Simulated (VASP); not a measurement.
# NaHF2 (R-3m) in VASP: a series of runs

The runs below take NaHF2 through single point, with PBEsol+D3(BJ).

Everything below comes from runs of VASP 6.6.1. Logs are shortened: lines on timing, memory, paths and dates and some standing lists are left out, and cuts for length are marked.

### Step 1. The cell of the first run

It takes space group R-3m (No. 166, trigonal). The conventional cell has a = 3.428 Å, b = 3.428 Å, c = 13.707 Å, α = 90.00°, β = 90.00°, γ = 120.00°. Within 3.1 Å of Na (site symmetry -3m) lie 6 F at 2.29 Å and 6 H at 3.02 Å. H (site symmetry -3m) has 2 F at 1.14 Å within 1.5 Å. F (site symmetry 3m) has 1 H at 1.14 Å within 1.5 Å.

### Step 2. Single point, PBEsol+D3(BJ)

Input file INCAR:

```
SYSTEM = NaHF2
  PREC = Accurate
  ENCUT = 520
  EDIFF = 1E-7
  ISMEAR = 0
  SIGMA = 0.05
  LREAL = .False.
  LASPH = .True.
  NELM = 100
  ALGO = Normal
  ISIF = 2
  LWAVE = .False.
  LCHARG = .True.
  GGA = PS
  IVDW = 12
  LELF = .True.
  LVHAR = .True.
  NBANDS = 19
```

Input file KPOINTS:

```
regular mesh
0
Gamma
  9 9 9
  0 0 0
```

Input file POSCAR:

```
NaHF2
1.0
    1.7138837399      0.9895112386      4.5691544269
   -1.7138837399      0.9895112386      4.5691544269
    0.0000000000     -1.9790224772      4.5691544269
Na H F
1 1 2
Direct
    0.0000000000      0.0000000000      0.0000000000
    0.5000000000      0.5000000000      0.5000000000
    0.4168825606      0.4168825606      0.4168825606
    0.5831174394      0.5831174394      0.5831174394
```

Potentials or basis: VASP PAW PBE potentials, release 64 (Na_pv, H, F).

On the command line:

```bash
$ cat potpaw_PBE.64/Na_pv/POTCAR potpaw_PBE.64/H/POTCAR potpaw_PBE.64/F/POTCAR > POTCAR
$ mpirun -np 1 vasp_std > vasp.out
```

OUTCAR:

```text
SYSTEM = NaHF2
   PREC = Accurate
   ENCUT = 520
   EDIFF = 1E-7
   ISMEAR = 0
   LREAL = .False.
   LASPH = .True.
   NELM = 100
   ISIF = 2
   GGA = PS
   IVDW = 12
 IVDW          = 12

 ion  position               nearest neighbor table
   1  0.000  0.000  0.000-   4 2.29   4 2.29   3 2.29   3 2.29   4 2.29   3 2.29
   2  0.500  0.500  0.500-   3 1.14   4 1.14
   3  0.417  0.417  0.417-   2 1.14   1 2.29   1 2.29   1 2.29
   4  0.583  0.583  0.583-   2 1.14   1 2.29   1 2.29   1 2.29

  LATTYP: Found a trigonal (rhomboedric) cell.
 ALAT       =     4.9793274789
 COS(alpha) =     0.7630529352

  Lattice vectors:

 A1 = (   1.7138837399,   0.9895112386,   4.5691544269)
 A2 = (  -1.7138837399,   0.9895112386,   4.5691544269)
 A3 = (   0.0000000000,  -1.9790224772,   4.5691544269)

Analysis of symmetry for initial positions (statically):
=====================================================================
 Subroutine PRICEL returns:
 Original cell was already a primitive cell.

 Routine SETGRP: Setting up the symmetry group for a
 trigonal (rhombohedral) supercell.

 Subroutine GETGRP returns: Found 12 space group operations
 (whereof 12 operations were pure point group operations)
 out of a pool of 12 trial point group operations.

The static configuration has the point symmetry D_3d.

Analysis of symmetry for dynamics (positions and initial velocities):
=====================================================================
 Subroutine PRICEL returns:
 Original cell was already a primitive cell.

 Routine SETGRP: Setting up the symmetry group for a
 trigonal (rhombohedral) supercell.

 Subroutine GETGRP returns: Found 12 space group operations
 (whereof 12 operations were pure point group operations)
 out of a pool of 12 trial point group operations.

The dynamic configuration has the point symmetry D_3d.

 Subroutine INISYM returns: Found 12 space group operations
 (whereof 12 operations are pure point group operations),
 and found     1 'primitive' translations

----------------------------------------------------------------------------------------

                                     Primitive cell

  volume of cell :      46.4932

  direct lattice vectors                    reciprocal lattice vectors
     1.713883740  0.989511239  4.569154427     0.291735074  0.168433324  0.072952959
    -1.713883740  0.989511239  4.569154427    -0.291735074  0.168433324  0.072952959
     0.000000000 -1.979022477  4.569154427     0.000000000 -0.336866647  0.072952959

  length of vectors
     4.979327479  4.979327479  4.979327479     0.344675604  0.344675604  0.344675604

  position of ions in fractional coordinates (direct lattice)
     0.000000000  0.000000000  0.000000000
     0.500000000  0.500000000  0.500000000
     0.416882561  0.416882561  0.416882561
     0.583117439  0.583117439  0.583117439

  ion indices of the primitive-cell ions
   primitive index   ion index
                 1           1
                 2           2
                 3           3
                 4           4

----------------------------------------------------------------------------------------

 KPOINTS: regular mesh

Automatic generation of k-mesh.
 Grid dimensions read from file:
 generate k-points for:    9    9    9

 Generating k-lattice:

  Cartesian coordinates                     Fractional coordinates (reciprocal lattice)
     0.032415008  0.018714814  0.008105884     0.111111111  0.000000000  0.000000000
    -0.032415008  0.018714814  0.008105884     0.000000000  0.111111111  0.000000000
     0.000000000 -0.037429627  0.008105884     0.000000000  0.000000000  0.111111111

  Length of vectors
     0.038297289  0.038297289  0.038297289

  Shift w.r.t. Gamma in fractional coordinates (k-lattice)
     0.000000000  0.000000000  0.000000000

 Subroutine IBZKPT returns following result:
 ===========================================

 Found     85 irreducible k-points:

 Following reciprocal coordinates:
            Coordinates               Weight
  0.000000  0.000000  0.000000      1.000000
  0.111111  0.000000  0.000000      6.000000
  0.222222  0.000000  0.000000      6.000000
  0.333333 -0.000000  0.000000      6.000000
  0.444444  0.000000  0.000000      6.000000
  0.111111  0.111111  0.000000      6.000000
[... 16 lines left out ...]
 -0.333333  0.333333  0.000000      6.000000
  0.444444  0.444444 -0.000000      6.000000
 [... further k-points ...]
   k-points           NKPTS =     85   k-points in BZ     NKDIM =     85   number of bands    NBANDS=     19
   number of dos      NEDOS =    301   number of ions     NIONS =      4
   total plane-waves  NPLWV =  64000
   dimension x,y,z NGX =    40 NGY =   40 NGZ =   40
   dimension x,y,z NGXF=    80 NGYF=   80 NGZF=   80
   ions per type =               1   1   2
   NGX,Y,Z   is equivalent  to a cutoff of  13.35, 13.35, 13.35 a.u.
   NGXF,Y,Z  is equivalent  to a cutoff of  26.71, 26.71, 26.71 a.u.
 SYSTEM =  NaHF2
   PREC   = accura    normal or accurate (medium, high low for compatibility)
   ISTART =      0    job   : 0-new  1-cont  2-samecut
   ICHARG =      2    charge: 1-file 2-atom 10-const
   ISPIN  =      1    spin polarized calculation?
   LNONCOLLINEAR =      F non collinear calculations
   LSORBIT =      F    spin-orbit coupling
   LASPH  =      T    aspherical Exc in radial PAW
   ENCUT  =  520.0 eV  38.22 Ry    6.18 a.u.   9.26  9.26  9.26*2*pi/ulx,y,z
   NELM   =    100;   NELMIN=  2; NELMDL= -5     # of ELM steps
   EDIFF  = 0.1E-06   stopping-criterion for ELM
   LREAL  =      F    real-space projection
   EDIFFG = 0.1E-05   stopping-criterion for IOM
   NSW    =      0    number of steps for IOM
   IBRION =     -1    ionic relax: 0-MD 1-quasi-New 2-CG
   NFREE  =      0    steps in history (QN), initial steepest desc. (CG)
   ISIF   =      2    stress and relaxation
   ISYM   =      2    0-nonsym 1-usesym 2-fastsym
   POTIM  = 0.5000    time-step for ionic-motion
   TEBEG  =    0.0;   TEEND  =   0.0 temperature during run
   PSTRESS=    0.0 pullay stress
   NELECT =      22.0000    total number of electrons
   NUPDOWN=      -1.0000    fix difference up-down
   EMIN   =  10.00;   EMAX   =-10.00  energy-range for DOS
   EFERMI =   0.00;   METHOD = LEGACY
   ISMEAR =     0;   SIGMA  =   0.05  broadening in eV -4-tet -1-fermi 0-gaus
   EFERMI_NEDOS =   21; number of points for ismear=-14 and -15
   IALGO  =     38    algorithm
   IMIX   =      4    mixing-type and parameters
     AMIX     =   0.40;   BMIX     =  1.00
     AMIX_MAG =   1.60;   BMIX_MAG =  1.00
  volume/ion in A,a.u.               =      11.62        78.44
  Fermi-wavevector in a.u.,A,eV,Ry     =   1.275712  2.410746 22.142683  1.627441
  Thomas-Fermi vector in A             =   2.408409
   LORBIT       =      0    0 simple, 1 ext, 2 COOP (PROOUT), +10 PAW based schemes
   GGA     = PS    functional components
   LHFCALC =     F    Hartree Fock is set to
   AEXX    =    0.0000 exact exchange contribution
   IVDW    =    12    specifies the selected vdW correction
   LEPSILON=     F    determine dielectric tensor
   LRPA    =     F    only Hartree local field effects (RPA)
 non-spin polarized calculation
 Gauss-broadening in eV      SIGMA  =   0.05
  energy-cutoff  :      520.00
  volume of cell :       46.49
 maximum number of plane-waves:      1271
 NGX is ok and might be reduce to    40

 number of electron      22.0000004 magnetization

 Free energy of the ion-electron system (eV)
  ---------------------------------------------------
  ext. energy  EPLUGINS =         0.00000000
  ---------------------------------------------------
  free energy    TOTEN  =       -17.69685753 eV

  energy without entropy =      -17.69685753  energy(sigma->0) =      -17.69685753

 E-fermi :  -3.5053     XC(G=0):  -8.3223

 val. band max:       -3.8402954169   @ k =   0.4444   0.4444   0.4444
 cond. band min:       3.1424041756   @ k =   0.0000   0.0000   0.0000
 fundamental gap:      6.9826995925
 Fermi energy:        -3.5052970300

 k-point     1 :       0.0000    0.0000    0.0000
  band No.  band energies     occupation
      1     -24.2750      2.00000
      2     -23.1753      2.00000
      3     -22.0214      2.00000
      4     -22.0214      2.00000
      5     -21.8042      2.00000
      6      -8.8388      2.00000
[... 11 lines left out ...]
     18      17.6201      0.00000
     19      17.6201      0.00000

 k-point     2 :       0.1111    0.0000    0.0000
  band No.  band energies     occupation
      1     -24.2765      2.00000
      2     -23.1527      2.00000
      3     -22.0238      2.00000
      4     -22.0129      2.00000
      5     -21.8283      2.00000
      6      -8.7953      2.00000
[... 11 lines left out ...]
     18      16.6537      0.00000
     19      17.3388      0.00000

 k-point     3 :       0.2222    0.0000    0.0000
  band No.  band energies     occupation
      1     -24.2798      2.00000
      2     -23.0905      2.00000
      3     -22.0300      2.00000
      4     -21.9942      2.00000
      5     -21.8905      2.00000
      6      -8.6829      2.00000
[... 11 lines left out ...]
     18      15.6650      0.00000
     19      16.8735      0.00000

 k-point     4 :       0.3333   -0.0000    0.0000
  band No.  band energies     occupation
      1     -24.2836      2.00000
      2     -23.0102      2.00000
      3     -22.0370      2.00000
      4     -22.0076      2.00000
      5     -21.9364      2.00000
      6      -8.5503      2.00000
[... 407 lines left out ...]
     18      16.1784      0.00000
     19      16.9725      0.00000

 k-point    23 :      -0.3333    0.3333    0.0000
  band No.  band energies     occupation
      1     -24.1954      2.00000
      2     -23.1400      2.00000
      3     -22.0645      2.00000
      4     -21.9893      2.00000
      5     -21.8717      2.00000
      6      -8.3669      2.00000
[... 11 lines left out ...]
     18      15.9237      0.00000
     19      16.7612      0.00000

 k-point    24 :       0.4444    0.4444   -0.0000
  band No.  band energies     occupation
      1     -24.1264      2.00000
      2     -23.2827      2.00000
      3     -22.0665      2.00000
      4     -22.0418      2.00000
      5     -21.7526      2.00000
      6      -8.3400      2.00000
[... 11 lines left out ...]
     18      16.1746      0.00000
     19      16.6614      0.00000

 [... further k-points ...]

------------------------ aborting loop because EDIFF is reached ----------------------------------------

 Edisp (eV)   -0.28643

 E8    (eV) :    -0.1710

  FORCE on cell =-STRESS in cart. coord.  units (eV):
  Direction    XX          YY          ZZ          XY          YZ          ZX
  --------------------------------------------------------------------------------------
  -------------------------------------------------------------------------------------
  Total      -0.07089    -0.07089     0.14364     0.00000    -0.00000    -0.00000
  in kB      -2.44292    -2.44292     4.94977     0.00000    -0.00000    -0.00000
  external pressure =        0.02 kB  Pullay stress =        0.00 kB

 VOLUME and BASIS-vectors are now :
 -----------------------------------------------------------------------------
  energy-cutoff  :      520.00
  volume of cell :       46.49
      direct lattice vectors                 reciprocal lattice vectors
     1.713883740  0.989511239  4.569154427     0.291735074  0.168433324  0.072952959
    -1.713883740  0.989511239  4.569154427    -0.291735074  0.168433324  0.072952959
     0.000000000 -1.979022477  4.569154427     0.000000000 -0.336866647  0.072952959

 POSITION                                       TOTAL-FORCE (eV/Angst)
 -----------------------------------------------------------------------------------
      0.00000      0.00000      0.00000         0.000000      0.000000     -0.000000
      0.00000      0.00000      6.85373        -0.000000      0.000000      0.000000
      0.00000      0.00000      5.71440         0.000000     -0.000000     -0.067381
      0.00000      0.00000      7.99306         0.000000      0.000000      0.067381
 -----------------------------------------------------------------------------------
    total drift:                               -0.000000     -0.000000     -0.000000

  FREE ENERGIE OF THE ION-ELECTRON SYSTEM (eV)
  ---------------------------------------------------
  free  energy   TOTEN  =       -17.9832900639 eV

  energy  without entropy=      -17.9832900639  energy(sigma->0) =      -17.98329006
```

Wall time 3.6 min (1 thread of Oxide Virtual Turin-like, shared host); peak memory 0.23 GiB.

What came out:

```yaml
Free_energy: -17.9833 eV
Pressure: 0.0 GPa
Largest_force: 0.067 eV/Å
Band_gap_on_the_k_mesh: 6.98 eV (least direct gap 7.16 eV)
Dispersion_energy_per_atom: -0.072 eV
```

Forces in eV/Å, atoms in the order of the input:
```
Na   0.000  0.000  0.000
H    0.000  0.000  0.000
F    0.000  0.000 -0.067
F    0.000  0.000  0.067
```

Stress tensor (GPa, compression positive):
```
-0.24  0.00  0.00
 0.00 -0.24  0.00
 0.00  0.00  0.49
```

Caveat: the PAW data sets were made with another functional, which shifts forces and pressure a little. A k mesh can miss the band edges.

(Continued in part 2 of 2.)
